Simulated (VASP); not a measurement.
A run of VASP 6.6.1:

Contents of POSCAR:

```
CuO2
1.0
    3.6651294494      0.0000000000      0.0000000000
    0.0000000000      3.6651294494      0.0000000000
    0.0000000000      0.0000000000      5.2763758404
Cu O
2 4
Direct
    0.0000000000      0.0000000000      0.0000000000
    0.5000000000      0.5000000000      0.5000000000
    0.0000000000      0.5000000000      0.2030000000
    0.0000000000      0.5000000000      0.7030000000
    0.5000000000      0.0000000000      0.2970000000
    0.5000000000      0.0000000000      0.7970000000
```

Contents of INCAR.step1:

```
PREC     = Accurate       # precision mode
ENCUT    = 660            # plane-wave cutoff, eV
ISMEAR   = 0              # smearing method
SIGMA    = 0.1            # smearing width, eV
LREAL    = False          # projectors in reciprocal space
LASPH    = True           # aspherical terms in the spheres
NELM     = 200            # most SCF steps
ISPIN    = 2              # spin polarisation
MAGMOM   = 0.88 0.88 1.21 1.21 1.21 1.21 # initial moments
LMAXMIX  = 4              # l up to which the mixer works
GGA      = PE             # functional
ALGO     = Normal         # electronic algorithm
EDIFF    = 1E-5           # SCF threshold, eV
LWAVE    = True           # write WAVECAR
LCHARG   = False          # write CHGCAR
GGA_COMPAT= False        
IBRION   = 2              # ionic algorithm
ISIF     = 3              # what is computed and relaxed
EDIFFG   = -0.005         # ionic threshold
NELMIN   = 4            
NSW      = 100            # ionic steps
KPAR     = 4
```

File INCAR.step2:

```
PREC     = Accurate       # precision mode
ENCUT    = 660            # plane-wave cutoff, eV
EDIFF    = 1E-7           # SCF threshold, eV
ISMEAR   = 0              # smearing method
SIGMA    = 0.1            # smearing width, eV
LREAL    = False          # projectors in reciprocal space
LASPH    = True           # aspherical terms in the spheres
NELM     = 200            # most SCF steps
ALGO     = Normal         # electronic algorithm
ISIF     = 3              # what is computed and relaxed
LWAVE    = False          # write WAVECAR
LCHARG   = False          # write CHGCAR
ISPIN    = 2              # spin polarisation
MAGMOM   = 0.88 0.88 1.21 1.21 1.21 1.21 # initial moments
LORBIT   = 11             # projections on sites
LMAXMIX  = 4              # l up to which the mixer works
METAGGA  = R2SCAN         # meta-GGA
LMIXTAU  = True         
IBRION   = 2              # ionic algorithm
NSW      = 90             # ionic steps
EDIFFG   = -0.04          # ionic threshold
ISTART   = 1            
GGA_COMPAT= False        
NELMIN   = 4            
KPAR     = 4
```

File KPOINTS:

```
regular mesh
0
Gamma
  6 6 4
```

Potentials or basis: VASP PAW PBE potentials, release 64 (Cu, O).

The run is started by

```bash
$ cat potpaw_PBE.64/Cu/POTCAR potpaw_PBE.64/O/POTCAR > POTCAR
$ cp INCAR.step1 INCAR
$ mpirun -np 4 vasp_std > vasp.out
$ cp INCAR.step2 INCAR
$ mpirun -np 4 vasp_std > vasp.out
```

Hardware: 4 MPI ranks on Oxide Virtual Turin-like Processor, with other jobs on the host.

**Question.** Estimate the wall time of this run.

**Answer.** Wall time 29 min on 4 MPI ranks on Oxide Virtual Turin-like Processor, on a shared host, peak memory 0.35 GiB a rank. Counts: k points 30, ion steps 16.
